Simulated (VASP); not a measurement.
# Al16O24F (a cell with a defect) in VASP: a series of runs, part 3 of 3

VASP 6.6.1.

## Step 5: Single point, PBE

File INCAR:

```
  PREC = Accurate
  ENCUT = 520
  EDIFF = 1E-6
  ISMEAR = -1
  SIGMA = 0.01
  LREAL = Auto
  LASPH = True
  NELM = 120
  ALGO = Normal
  ISIF = 2
  LWAVE = False
  LCHARG = False
  GGA = PE
  NELECT = 200.0
  NBANDS = 126
  GGA_COMPAT = False
```

File KPOINTS:

```
Automatic mesh
0
Gamma
  1 1 1
  0.25 0.25 0.25
```

File POSCAR:

```
Al16O24F
1.0
    2.4039417600      1.3879164200      4.3742070900
   -4.8078835200      2.7758328500      8.7484141900
    0.0000000000     -5.5516656900      8.7484141900
Al O F
16 24 1
Direct
    0.6371982730      0.3222359123      0.3159134378
    0.8419903079      0.4248051593      0.4256183675
    0.1583615866      0.0752108811      0.0739739200
    0.3631838693      0.1777619071      0.1836930408
    0.6504007858      0.3207817759      0.8233632539
    0.8529705590      0.4279133218      0.9226506837
    0.1473337818      0.0721072936      0.5768975023
    0.3498663945      0.1792262309      0.6762012647
    0.6464055910      0.8211025827      0.3256809856
    0.8570287073      0.9228065355      0.4267776319
    0.1433218936      0.5771839808      0.0728271928
    0.3539260021      0.6789202396      0.1739091423
    0.6482253116      0.8259438443      0.8234585364
    0.8527171377      0.9269762491      0.9259836580
    0.1476697167      0.5730324022      0.5735812238
    0.3521555813      0.6740897035      0.6760915823
    0.4449018511      0.0034961140      0.3917533135
    0.9897327844      0.1105980349      0.2840327898
    0.0108171486      0.3893562851      0.2155679035
    0.7800632365      0.2149981401      0.0078421993
    0.2203439828      0.2849792619      0.4916413004
    0.5554779129      0.4965065219      0.1078556996
    0.4480989803      0.0299658779      0.8727186217
    0.9431646461      0.1222316182      0.7775054895
    0.0571748860      0.3777782583      0.7219940861
    0.7519198328      0.2215359269      0.5270628277
    0.2483783901      0.2784697621      0.9724852948
    0.5522777642      0.4700336708      0.6268438994
    0.4330014928      0.5309145946      0.3757938790
    0.9418097067      0.6243243958      0.2775635613
    0.0585241544      0.8756919218      0.2220306544
    0.7484505222      0.7284082262      0.0257718102
    0.2518883438      0.7716151522      0.4738089851
    0.5674119460      0.9691220280      0.1237534456
    0.4409215835      0.5274916982      0.8754222665
    0.9423843198      0.6271830155      0.7771592787
    0.0579672333      0.8728404973      0.7223994366
    0.7542623854      0.7143590100      0.5311757333
    0.2461531100      0.7856429693      0.9683802165
    0.5594275952      0.9725151961      0.6241638337
    0.5004639615      0.2499366771      0.2497312410
```

Potentials or basis: VASP PAW PBE potentials, release 64 (Al, O, F).

Command:

```bash
$ cat potpaw_PBE.64/Al/POTCAR potpaw_PBE.64/O/POTCAR potpaw_PBE.64/F/POTCAR > POTCAR
$ mpirun -np 1 vasp_std > vasp.out
```

OUTCAR:

```text
PREC = Accurate
   ENCUT = 520
   EDIFF = 1E-6
   ISMEAR = -1
   LREAL = Auto
   LASPH = True
   NELM = 120
   ISIF = 2
   GGA = PE
   NELECT = 200.0

 ion  position               nearest neighbor table
   1  0.637  0.322  0.316-  41 1.81  19 1.93  21 1.95  22 1.96  18 1.96  29 2.09  26 2.10   2 2.75
                            12 2.84   8 2.87   4 2.88   6 3.19   2 3.23  10 3.23
   2  0.842  0.425  0.426-  28 1.89  21 1.89  30 1.90  26 1.95  29 1.98  19 2.00   1 2.75  15 2.79
                            11 2.83   7 2.83   1 3.23   9 3.25   5 3.26
   3  0.158  0.075  0.074-  23 1.89  20 1.89  31 1.90  27 1.95  34 1.98  18 2.00   4 2.75  14 2.79
                            10 2.83   6 2.83   4 3.23  12 3.25   8 3.26
   4  0.363  0.178  0.184-  41 1.81  18 1.93  20 1.95  17 1.96  19 1.96  34 2.09  27 2.10   3 2.75
                             9 2.84   5 2.87   1 2.88   7 3.19   3 3.23  11 3.23
   5  0.650  0.321  0.823-  28 1.87  24 1.87  27 1.88  20 1.88  35 2.01  25 2.02   6 2.69   8 2.79
                            16 2.83   4 2.87  14 3.22   6 3.26   2 3.26
   6  0.853  0.428  0.923-  36 1.87  22 1.87  27 1.88  25 1.95  35 1.99  20 2.03   5 2.69  15 2.79
                             3 2.83  11 2.84   1 3.19   5 3.26  13 3.26
   7  0.147  0.072  0.577-  37 1.87  17 1.87  26 1.88  24 1.95  40 1.99  21 2.03   8 2.69  14 2.79
                             2 2.83  10 2.84   4 3.19   8 3.26  16 3.26
   8  0.350  0.179  0.676-  23 1.87  25 1.87  26 1.88  21 1.88  40 2.01  24 2.02   7 2.69   5 2.79
                            13 2.83   1 2.87  15 3.22   7 3.26   3 3.26
   9  0.646  0.821  0.326-  30 1.87  34 1.87  33 1.88  17 1.88  38 2.01  31 2.03  10 2.70  16 2.81
                            12 2.83   4 2.84  10 3.23   2 3.25  14 3.26
  10  0.857  0.923  0.427-  33 1.87  40 1.88  18 1.88  17 1.97  31 1.98  38 2.03   9 2.70  15 2.80
                             3 2.83   7 2.84   9 3.23   1 3.23  13 3.25
  11  0.143  0.577  0.073-  32 1.87  35 1.88  19 1.88  22 1.97  30 1.98  39 2.03  12 2.70  14 2.80
                             2 2.83   6 2.84  12 3.23   4 3.23  16 3.25
  12  0.354  0.679  0.174-  31 1.87  29 1.87  32 1.88  22 1.88  39 2.01  30 2.03  11 2.70  13 2.81
                             9 2.83   1 2.84  11 3.23   3 3.25  15 3.26
  13  0.648  0.826  0.823-  39 1.87  40 1.87  36 1.87  37 1.98  32 1.98  23 1.98  14 2.68  12 2.81
[... 29 lines left out ...]
  39  0.246  0.786  0.968-  14 1.84  13 1.87  12 2.01  11 2.03
  40  0.559  0.973  0.624-  13 1.87  10 1.88   7 1.99   8 2.01
  41  0.500  0.250  0.250-   1 1.81   4 1.81

  LATTYP: Found a base centered monoclinic cell.
 ALAT       =    14.1357249055
 B/A-ratio  =     0.6802457681
 C/A-ratio  =     0.3664920511
 COS(beta)  =    -0.1016821385

  Lattice vectors:

 A1 = (   7.2118252800,  -1.3879164300,  -4.3742071000)
 A2 = (   2.4039417600,   6.9395821100,  -4.3742071000)
 A3 = (   2.4039417600,   1.3879164200,   4.3742070900)

Analysis of symmetry for initial positions (statically):
=====================================================================
 Subroutine PRICEL returns:
 Original cell was already a primitive cell.

 Routine SETGRP: Setting up the symmetry group for a
 base centered monoclinic supercell.

 Subroutine GETGRP returns: Found  1 space group operations
 (whereof  1 operations were pure point group operations)
 out of a pool of  4 trial point group operations.

The static configuration has the point symmetry C_1 .

Analysis of symmetry for dynamics (positions and initial velocities):
=====================================================================
 Subroutine PRICEL returns:
 Original cell was already a primitive cell.

 Routine SETGRP: Setting up the symmetry group for a
 base centered monoclinic supercell.

 Subroutine GETGRP returns: Found  1 space group operations
 (whereof  1 operations were pure point group operations)
[... 143 lines left out ...]
   ions per type =              16  24   1
   NGX,Y,Z   is equivalent  to a cutoff of  12.84, 12.84, 12.84 a.u.
   NGXF,Y,Z  is equivalent  to a cutoff of  25.67, 25.67, 25.67 a.u.
 SYSTEM =  unknown system
   PREC   = accura    normal or accurate (medium, high low for compatibility)
   ISTART =      0    job   : 0-new  1-cont  2-samecut
   ICHARG =      2    charge: 1-file 2-atom 10-const
   ISPIN  =      1    spin polarized calculation?
   LNONCOLLINEAR =      F non collinear calculations
   LSORBIT =      F    spin-orbit coupling
   LASPH  =      T    aspherical Exc in radial PAW
   ENCUT  =  520.0 eV  38.22 Ry    6.18 a.u.   9.63 19.27 19.27*2*pi/ulx,y,z
   NELM   =    120;   NELMIN=  2; NELMDL= -5     # of ELM steps
   EDIFF  = 0.1E-05   stopping-criterion for ELM
   LREAL  =      T    real-space projection
   EDIFFG = 0.1E-04   stopping-criterion for IOM
   NSW    =      0    number of steps for IOM
   IBRION =     -1    ionic relax: 0-MD 1-quasi-New 2-CG
   NFREE  =      0    steps in history (QN), initial steepest desc. (CG)
   ISIF   =      2    stress and relaxation
   ISYM   =      2    0-nonsym 1-usesym 2-fastsym
   POTIM  = 0.5000    time-step for ionic-motion
   TEBEG  =    0.0;   TEEND  =   0.0 temperature during run
   PSTRESS=    0.0 pullay stress
   NELECT =     200.0000    total number of electrons
   NUPDOWN=      -1.0000    fix difference up-down
   EMIN   =  10.00;   EMAX   =-10.00  energy-range for DOS
   EFERMI =   0.00;   METHOD = LEGACY
   ISMEAR =    -1;   SIGMA  =   0.01  broadening in eV -4-tet -1-fermi 0-gaus
   EFERMI_NEDOS =   21; number of points for ismear=-14 and -15
   IALGO  =     38    algorithm
   IMIX   =      4    mixing-type and parameters
     AMIX     =   0.40;   BMIX     =  1.00
     AMIX_MAG =   1.60;   BMIX_MAG =  1.00
  volume/ion in A,a.u.               =       8.54        57.65
  Fermi-wavevector in a.u.,A,eV,Ry     =   1.358164  2.566558 25.097435  1.844609
  Thomas-Fermi vector in A             =   2.485021
   LORBIT       =      0    0 simple, 1 ext, 2 COOP (PROOUT), +10 PAW based schemes
   GGA     = PE    functional components
   LHFCALC =     F    Hartree Fock is set to
   AEXX    =    0.0000 exact exchange contribution
   IVDW    =     0    specifies the selected vdW correction
   LEPSILON=     F    determine dielectric tensor
   LRPA    =     F    only Hartree local field effects (RPA)
 non-spin polarized calculation
  energy-cutoff  :      520.00
  volume of cell :      350.27
 maximum number of plane-waves:      9444
 NGX is ok and might be reduce to    40

 number of electron     200.0000008 magnetization

 Free energy of the ion-electron system (eV)
  ---------------------------------------------------
  ext. energy  EPLUGINS =         0.00000000
  ---------------------------------------------------
  free energy    TOTEN  =      -291.04981763 eV

  energy without entropy =     -291.04981763  energy(sigma->0) =     -291.04981763

 E-fermi :   6.9109     XC(G=0): -11.6959

 val. band max:        6.6356943915   @ k =   0.2500   0.2500   0.2500
 cond. band min:      12.7302092875   @ k =   0.2500   0.2500   0.2500
 fundamental gap:      6.0945148960
 Fermi energy:         6.9108993828

 k-point     1 :       0.2500    0.2500    0.2500
  band No.  band energies     occupation
      1     -15.9836      2.00000
      2     -12.8448      2.00000
      3     -11.9535      2.00000
      4     -11.9219      2.00000
      5     -11.8694      2.00000
      6     -11.7149      2.00000
[... 104 lines left out ...]
    111      15.7769      0.00000
    112      15.9774      0.00000
 [bands above 112 left out]

------------------------ aborting loop because EDIFF is reached ----------------------------------------

  FORCE on cell =-STRESS in cart. coord.  units (eV):
  Direction    XX          YY          ZZ          XY          YZ          ZX
  --------------------------------------------------------------------------------------
  -------------------------------------------------------------------------------------
  Total       26.9396043     26.8845757     17.4430511     -0.6974570     -0.9122615     -0.5404183
  in kB      123.2264552    122.9747450     79.7875623     -3.1902899     -4.1728433     -2.4719678
  external PRESSURE =     108.6629208 kB  Pullay stress =       0.0000000 kB

 VOLUME and BASIS-vectors are now :
 -----------------------------------------------------------------------------
  energy-cutoff  :      520.00
  volume of cell :      350.27
      direct lattice vectors                 reciprocal lattice vectors
     2.403941760  1.387916420  4.374207090     0.207991728  0.120084080  0.076204287
    -4.807883520  2.775832850  8.748414190    -0.103995864  0.060042040  0.038102144
     0.000000000 -5.551665690  8.748414190    -0.000000000 -0.120084080  0.038102144

 POSITION                                       TOTAL-FORCE (eV/Angst)
 -----------------------------------------------------------------------------------
     -0.01749      0.02501      8.37003        -0.001383      0.005575      0.025102
     -0.01832     -0.01509     11.12290         0.006371      0.003680      0.011357
      0.01909      0.01789      1.99784        -0.005394     -0.002207     -0.013369
      0.01841     -0.02230      4.75080         0.004962     -0.001675     -0.027036
      0.02124     -2.77790     12.85444         0.003185     -0.003670     -0.010762
     -0.00687     -2.75058     15.54636        -0.001025     -0.009336      0.012581
[... 33 lines left out ...]
     -3.33091      0.01083     16.41546         0.002875     -0.002372      0.001389
      0.00142      0.00196      6.56043        -0.002799      0.001243      0.001237
 -----------------------------------------------------------------------------------
    total drift:                                0.002862      0.005699      0.000269

  FREE ENERGIE OF THE ION-ELECTRON SYSTEM (eV)
  ---------------------------------------------------
  free  energy   TOTEN  =      -291.0498176339 eV

  energy  without entropy=     -291.0498176339  energy(sigma->0) =     -291.04981763
```

It took 2.4 min on 1 thread of Intel Xeon 8481C, shared host; peak memory 0.54 GiB.

Results:

```
Free energy   : -291.0498 eV
Largest force : 0.028 eV/Å
```

Forces on the atoms (eV/Å):
```
Al  -0.001  0.006  0.025
Al   0.006  0.004  0.011
Al  -0.005 -0.002 -0.013
Al   0.005 -0.002 -0.027
Al   0.003 -0.004 -0.011
Al  -0.001 -0.009  0.013
Al   0.001  0.009 -0.011
Al   0.000  0.002  0.011
Al  -0.006  0.000 -0.009
Al  -0.006  0.011  0.013
Al   0.003 -0.008 -0.010
Al   0.006  0.003  0.008
Al   0.005 -0.004 -0.007
Al  -0.006 -0.001  0.008
Al   0.005 -0.001 -0.009
Al  -0.004  0.001  0.007
O   -0.003 -0.008  0.006
O    0.005 -0.006 -0.007
O   -0.006  0.005  0.008
O    0.004  0.000  0.008
O   -0.005 -0.001 -0.006
O    0.003  0.008 -0.009
O    0.000 -0.002  0.001
O   -0.001  0.000 -0.001
O   -0.002  0.000  0.007
O   -0.003 -0.006  0.001
O   -0.001  0.005  0.000
O   -0.003  0.001 -0.001
O   -0.001  0.001  0.000
O   -0.004 -0.001  0.002
O    0.005  0.004 -0.003
O    0.000  0.004  0.002
O    0.006 -0.003 -0.002
O    0.004 -0.003 -0.001
O   -0.004  0.002 -0.003
O   -0.001  0.001  0.003
O    0.005 -0.001 -0.004
O   -0.001  0.001 -0.001
O   -0.001 -0.004  0.001
O    0.003 -0.002  0.001
F   -0.003  0.001  0.001
```

Caveat: the k points lie up to 1.22 Å⁻¹ apart, too coarse for converged energies, forces and pressures; the cell carries a net charge on a neutralising background, which shifts energy and pressure; the cell is charged against a uniform background, so pressure and absolute levels hang on convention.
